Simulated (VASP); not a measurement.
# PbF2 (Pnma) in VASP: a series of runs

The runs below take PbF2 through single point, with PBE.

All numbers are computed with VASP 6.6.1; they aren't measurements. Logs are shortened: lines on timing, memory, paths and dates and some standing lists are left out, and cuts for length are marked.

## (1) The cell of the first run

Symmetry: Pnma, No. 62, orthorhombic system. Conventional cell: a = 6.243 Å, b = 3.805 Å, c = 7.538 Å, α = 90.00°, β = 90.00°, γ = 90.00°. Pb (site symmetry m) has 9 F at 2.43 to 2.86 Å within 3.2 Å. F (site symmetry m) has 4 Pb at 2.43 to 2.51 Å and 8 F at 2.77 to 3.06 Å within 3.2 Å. Within 3.4 Å of F (site symmetry m) lie 5 Pb at 2.50 to 2.86 Å and 10 F at 2.88 to 3.36 Å.

## (2) Single point, PBE (14.92 Å³/atom)

INCAR

```
SYSTEM = PbF2
ALGO = Normal ; EDIFF = 1E-6
ENCUT = 600 ; GGA = PE
GGA_COMPAT = .FALSE. ; ISIF = 2
ISMEAR = 0 ; LASPH = .TRUE.
LCHARG = .FALSE. ; LREAL = .FALSE.
LWAVE = .FALSE. ; NBANDS = 68
NELM = 120 ; PREC = Accurate
SIGMA = 0.05
```

KPOINTS

```
k-points
0
G
  4 6 4
  0 0 0
```

POSCAR

```
PbF2
1.0
    6.2431492367      0.0000000000      0.0000000000
    0.0000000000      3.8046319663      0.0000000000
    0.0000000000      0.0000000000      7.5378565000
Pb F
4 8
Direct
    0.7454101444      0.7500000000      0.1143044298
    0.2545898556      0.2500000000      0.8856955702
    0.7545898556      0.2500000000      0.6143044298
    0.2454101444      0.7500000000      0.3856955702
    0.1416951522      0.7500000000      0.0636004968
    0.8583048478      0.2500000000      0.9363995032
    0.3583048478      0.2500000000      0.5636004968
    0.6416951522      0.7500000000      0.4363995032
    0.5356482118      0.7500000000      0.8324332211
    0.4643517882      0.2500000000      0.1675667789
    0.9643517882      0.2500000000      0.3324332211
    0.0356482118      0.7500000000      0.6675667789
```

Potentials or basis: VASP PAW PBE potentials, release 64 (Pb_d, F).

Command:

```
> cat potpaw_PBE.64/Pb_d/POTCAR potpaw_PBE.64/F/POTCAR > POTCAR
> mpirun -np 1 vasp_std > vasp.out
```

OUTCAR:

```text
SYSTEM = PbF2
   EDIFF = 1E-6
   ENCUT = 600
   GGA = PE
   ISIF = 2
   ISMEAR = 0
   LASPH = .TRUE.
   LREAL = .FALSE.
   NELM = 120
   PREC = Accurate

 ion  position               nearest neighbor table
   1  0.745  0.750  0.114-   6 2.43   6 2.43   9 2.50   5 2.50   8 2.51  10 2.62  10 2.62  11 2.86
                            11 2.86   4 3.73   4 3.73   2 4.00   2 4.00   2 4.09   2 4.09
   2  0.255  0.250  0.886-   5 2.43   5 2.43  10 2.50   6 2.50   7 2.51   9 2.62   9 2.62  12 2.86
                            12 2.86   3 3.73   3 3.73   1 4.00   1 4.00   1 4.09   1 4.09
   3  0.755  0.250  0.614-   8 2.43   8 2.43  11 2.50   7 2.50   6 2.51  12 2.62  12 2.62   9 2.86
                             9 2.86   2 3.73   2 3.73   4 4.00   4 4.00   4 4.09   4 4.09
   4  0.245  0.750  0.386-   7 2.43   7 2.43  12 2.50   8 2.50   5 2.51  11 2.62  11 2.62  10 2.86
                            10 2.86   1 3.73   1 3.73   3 4.00   3 4.00   3 4.09   3 4.09
   5  0.142  0.750  0.064-   2 2.43   2 2.43   1 2.50   4 2.51
   6  0.858  0.250  0.936-   1 2.43   1 2.43   2 2.50   3 2.51
   7  0.358  0.250  0.564-   4 2.43   4 2.43   3 2.50   2 2.51
   8  0.642  0.750  0.436-   3 2.43   3 2.43   4 2.50   1 2.51
   9  0.536  0.750  0.832-   1 2.50   2 2.62   2 2.62   3 2.86   3 2.86
  10  0.464  0.250  0.168-   2 2.50   1 2.62   1 2.62   4 2.86   4 2.86
  11  0.964  0.250  0.332-   3 2.50   4 2.62   4 2.62   1 2.86   1 2.86
  12  0.036  0.750  0.668-   4 2.50   3 2.62   3 2.62   2 2.86   2 2.86

  LATTYP: Found a simple orthorhombic cell.
 ALAT       =     3.8046319663
 B/A-ratio  =     1.6409338123
 C/A-ratio  =     1.9812314481

  Lattice vectors:

 A1 = (   0.0000000000,  -3.8046319663,   0.0000000000)
 A2 = (   6.2431492367,   0.0000000000,   0.0000000000)
 A3 = (   0.0000000000,   0.0000000000,   7.5378565000)

Analysis of symmetry for initial positions (statically):
=====================================================================
 Subroutine PRICEL returns:
 Original cell was already a primitive cell.

 Routine SETGRP: Setting up the symmetry group for a
 simple orthorhombic supercell.

 Subroutine GETGRP returns: Found  8 space group operations
 (whereof  2 operations were pure point group operations)
 out of a pool of  8 trial point group operations.

The static configuration has the point symmetry S_2 .
 The point group associated with its full space group is D_2h.

Analysis of symmetry for dynamics (positions and initial velocities):
=====================================================================
 Subroutine PRICEL returns:
 Original cell was already a primitive cell.

 Routine SETGRP: Setting up the symmetry group for a
 simple orthorhombic supercell.

 Subroutine GETGRP returns: Found  8 space group operations
 (whereof  2 operations were pure point group operations)
 out of a pool of  8 trial point group operations.

The dynamic configuration has the point symmetry S_2 .
 The point group associated with its full space group is D_2h.

 Subroutine INISYM returns: Found  8 space group operations
 (whereof  2 operations are pure point group operations),
 and found     1 'primitive' translations

----------------------------------------------------------------------------------------

                                     Primitive cell

  volume of cell :     179.0458

  direct lattice vectors                    reciprocal lattice vectors
     6.243149237  0.000000000  0.000000000     0.160175572  0.000000000  0.000000000
     0.000000000  3.804631966  0.000000000     0.000000000  0.262837512  0.000000000
     0.000000000  0.000000000  7.537856500     0.000000000  0.000000000  0.132663709

  length of vectors
     6.243149237  3.804631966  7.537856500     0.160175572  0.262837512  0.132663709

  position of ions in fractional coordinates (direct lattice)
     0.745410144  0.750000000  0.114304430
     0.254589856  0.250000000  0.885695570
     0.754589856  0.250000000  0.614304430
     0.245410144  0.750000000  0.385695570
     0.141695152  0.750000000  0.063600497
     0.858304848  0.250000000  0.936399503
     0.358304848  0.250000000  0.563600497
     0.641695152  0.750000000  0.436399503
     0.535648212  0.750000000  0.832433221
     0.464351788  0.250000000  0.167566779
     0.964351788  0.250000000  0.332433221
     0.035648212  0.750000000  0.667566779

  ion indices of the primitive-cell ions
   primitive index   ion index
                 1           1
                 2           2
                 3           3
                 4           4
                 5           5
                 6           6
                 7           7
                 8           8
                 9           9
                10          10
                11          11
                12          12

----------------------------------------------------------------------------------------

 KPOINTS: k-points

Automatic generation of k-mesh.
 Grid dimensions read from file:
 generate k-points for:    4    6    4

 Generating k-lattice:

  Cartesian coordinates                     Fractional coordinates (reciprocal lattice)
     0.040043893  0.000000000  0.000000000     0.250000000  0.000000000  0.000000000
     0.000000000  0.043806252  0.000000000     0.000000000  0.166666667  0.000000000
     0.000000000  0.000000000  0.033165927     0.000000000  0.000000000  0.250000000

  Length of vectors
     0.040043893  0.043806252  0.033165927

  Shift w.r.t. Gamma in fractional coordinates (k-lattice)
     0.000000000  0.000000000  0.000000000

 Subroutine IBZKPT returns following result:
 ===========================================

 Found     36 irreducible k-points:

 Following reciprocal coordinates:
            Coordinates               Weight
  0.000000  0.000000  0.000000      1.000000
  0.250000  0.000000  0.000000      2.000000
  0.500000  0.000000  0.000000      1.000000
  0.000000  0.166667  0.000000      2.000000
  0.250000  0.166667  0.000000      4.000000
  0.500000  0.166667  0.000000      2.000000
[... 16 lines left out ...]
  0.250000  0.500000  0.250000      4.000000
  0.500000  0.500000  0.250000      2.000000
 [... further k-points ...]
   k-points           NKPTS =     36   k-points in BZ     NKDIM =     36   number of bands    NBANDS=     68
   number of dos      NEDOS =    301   number of ions     NIONS =     12
   total plane-waves  NPLWV =  90000
   dimension x,y,z NGX =    50 NGY =   30 NGZ =   60
   dimension x,y,z NGXF=   100 NGYF=   60 NGZF=  120
   ions per type =               4   8
   NGX,Y,Z   is equivalent  to a cutoff of  13.31, 13.11, 13.23 a.u.
   NGXF,Y,Z  is equivalent  to a cutoff of  26.63, 26.22, 26.47 a.u.
 SYSTEM =  PbF2
   PREC   = accura    normal or accurate (medium, high low for compatibility)
   ISTART =      0    job   : 0-new  1-cont  2-samecut
   ICHARG =      2    charge: 1-file 2-atom 10-const
   ISPIN  =      1    spin polarized calculation?
   LNONCOLLINEAR =      F non collinear calculations
   LSORBIT =      F    spin-orbit coupling
   LASPH  =      T    aspherical Exc in radial PAW
   ENCUT  =  600.0 eV  44.10 Ry    6.64 a.u.  12.47  7.60 15.05*2*pi/ulx,y,z
   NELM   =    120;   NELMIN=  2; NELMDL= -5     # of ELM steps
   EDIFF  = 0.1E-05   stopping-criterion for ELM
   LREAL  =      F    real-space projection
   EDIFFG = 0.1E-04   stopping-criterion for IOM
   NSW    =      0    number of steps for IOM
   IBRION =     -1    ionic relax: 0-MD 1-quasi-New 2-CG
   NFREE  =      0    steps in history (QN), initial steepest desc. (CG)
   ISIF   =      2    stress and relaxation
   ISYM   =      2    0-nonsym 1-usesym 2-fastsym
   POTIM  = 0.5000    time-step for ionic-motion
   TEBEG  =    0.0;   TEEND  =   0.0 temperature during run
   PSTRESS=    0.0 pullay stress
   NELECT =     112.0000    total number of electrons
   NUPDOWN=      -1.0000    fix difference up-down
   EMIN   =  10.00;   EMAX   =-10.00  energy-range for DOS
   EFERMI =   0.00;   METHOD = LEGACY
   ISMEAR =     0;   SIGMA  =   0.05  broadening in eV -4-tet -1-fermi 0-gaus
   EFERMI_NEDOS =   21; number of points for ismear=-14 and -15
   IALGO  =     38    algorithm
   IMIX   =      4    mixing-type and parameters
     AMIX     =   0.40;   BMIX     =  1.00
     AMIX_MAG =   1.60;   BMIX_MAG =  1.00
  volume/ion in A,a.u.               =      14.92       100.69
  Fermi-wavevector in a.u.,A,eV,Ry     =   1.400101  2.645808 26.671274  1.960283
  Thomas-Fermi vector in A             =   2.523095
   LORBIT       =      0    0 simple, 1 ext, 2 COOP (PROOUT), +10 PAW based schemes
   GGA     = PE    functional components
   LHFCALC =     F    Hartree Fock is set to
   AEXX    =    0.0000 exact exchange contribution
   IVDW    =     0    specifies the selected vdW correction
   LEPSILON=     F    determine dielectric tensor
   LRPA    =     F    only Hartree local field effects (RPA)
 non-spin polarized calculation
 Gauss-broadening in eV      SIGMA  =   0.05
  energy-cutoff  :      600.00
  volume of cell :      179.05
 maximum number of plane-waves:      6018
 NGX is ok and might be reduce to    50

 number of electron     112.0000049 magnetization

 Free energy of the ion-electron system (eV)
  ---------------------------------------------------
  ext. energy  EPLUGINS =         0.00000000
  ---------------------------------------------------
  free energy    TOTEN  =       -56.63250466 eV

  energy without entropy =      -56.63250466  energy(sigma->0) =      -56.63250466

 E-fermi :   3.7553     XC(G=0): -10.3922

 val. band max:        3.5152100153   @ k =   0.0000   0.3333   0.0000
 cond. band min:       7.6370270971   @ k =   0.0000   0.0000   0.0000
 fundamental gap:      4.1218170818
 Fermi energy:         3.7553298723

 k-point     1 :       0.0000    0.0000    0.0000
  band No.  band energies     occupation
      1     -18.3473      2.00000
      2     -18.1928      2.00000
      3     -17.9263      2.00000
      4     -17.9132      2.00000
      5     -17.4890      2.00000
      6     -17.4645      2.00000
[... 60 lines left out ...]
     67      11.7290      0.00000
     68      12.1759      0.00000

 k-point     2 :       0.2500    0.0000    0.0000
  band No.  band energies     occupation
      1     -18.3144      2.00000
      2     -18.1976      2.00000
      3     -17.9477      2.00000
      4     -17.9287      2.00000
      5     -17.4779      2.00000
      6     -17.4698      2.00000
[... 60 lines left out ...]
     67      11.6571      0.00000
     68      12.1217      0.00000

 k-point     3 :       0.5000    0.0000    0.0000
  band No.  band energies     occupation
      1     -18.2423      2.00000
      2     -18.2423      2.00000
      3     -17.9561      2.00000
      4     -17.9561      2.00000
      5     -17.4688      2.00000
      6     -17.4688      2.00000
[... 1480 lines left out ...]
     67      11.5414      0.00000
     68      11.5414      0.00000

 k-point    24 :       0.5000    0.5000    0.2500
  band No.  band energies     occupation
      1     -18.0469      2.00000
      2     -18.0469      2.00000
      3     -18.0469      2.00000
      4     -18.0469      2.00000
      5     -17.4655      2.00000
      6     -17.4655      2.00000
[... 60 lines left out ...]
     67      11.4675      0.00000
     68      11.4675      0.00000

 [... further k-points ...]

------------------------ aborting loop because EDIFF is reached ----------------------------------------

  FORCE on cell =-STRESS in cart. coord.  units (eV):
  Direction    XX          YY          ZZ          XY          YZ          ZX
  --------------------------------------------------------------------------------------
  -------------------------------------------------------------------------------------
  Total        8.4025915      8.4564214      8.5304712      0.0000000      0.0000000      0.0000000
  in kB       75.1899156     75.6716081     76.3342372      0.0000000      0.0000000      0.0000000
  external PRESSURE =      75.7319203 kB  Pullay stress =       0.0000000 kB

 VOLUME and BASIS-vectors are now :
 -----------------------------------------------------------------------------
  energy-cutoff  :      600.00
  volume of cell :      179.05
      direct lattice vectors                 reciprocal lattice vectors
     6.243149237  0.000000000  0.000000000     0.160175572  0.000000000  0.000000000
     0.000000000  3.804631966  0.000000000     0.000000000  0.262837512  0.000000000
     0.000000000  0.000000000  7.537856500     0.000000000  0.000000000  0.132663709

 POSITION                                       TOTAL-FORCE (eV/Angst)
 -----------------------------------------------------------------------------------
      4.65371      2.85347      0.86161         0.003980     -0.000000      0.006944
      1.58944      0.95116      6.67625        -0.003980     -0.000000     -0.006944
      4.71102      0.95116      4.63054        -0.003980     -0.000000      0.006944
      1.53213      2.85347      2.90732         0.003980      0.000000     -0.006944
      0.88462      2.85347      0.47941        -0.002540     -0.000000     -0.000568
      5.35853      0.95116      7.05845         0.002540     -0.000000      0.000568
      2.23695      0.95116      4.24834         0.002540      0.000000     -0.000568
      4.00620      2.85347      3.28952        -0.002540     -0.000000      0.000568
      3.34413      2.85347      6.27476        -0.001788      0.000000     -0.004824
      2.89902      0.95116      1.26309         0.001788     -0.000000      0.004824
      6.02059      0.95116      2.50583         0.001788     -0.000000     -0.004824
      0.22256      2.85347      5.03202        -0.001788      0.000000      0.004824
 -----------------------------------------------------------------------------------
    total drift:                                0.000000      0.000000      0.000000

  FREE ENERGIE OF THE ION-ELECTRON SYSTEM (eV)
  ---------------------------------------------------
  free  energy   TOTEN  =       -56.6325046570 eV

  energy  without entropy=      -56.6325046570  energy(sigma->0) =      -56.63250466
```

Wall time 5.6 min (1 thread of AMD EPYC 9R45 (Zen 5), shared host); peak memory 0.5 GiB.

What came out:

```
Free energy            : -56.6325 eV
Pressure               : 7.6 GPa
Largest force          : 0.008 eV/Å
Band gap on the k mesh : 4.12 eV (least direct gap 4.37 eV)
```

Forces on the atoms (eV/Å):
```
Pb   0.004  0.000  0.007
Pb  -0.004  0.000 -0.007
Pb  -0.004  0.000  0.007
Pb   0.004  0.000 -0.007
F   -0.003  0.000 -0.001
F    0.003  0.000  0.001
F    0.003  0.000 -0.001
F   -0.003  0.000  0.001
F   -0.002  0.000 -0.005
F    0.002  0.000  0.005
F    0.002  0.000 -0.005
F   -0.002  0.000  0.005
```

Caveat: the cell stands under pressure; spin-orbit coupling is left out, which moves the levels of the heavy elements.

(Continued in part 2 of 2.)
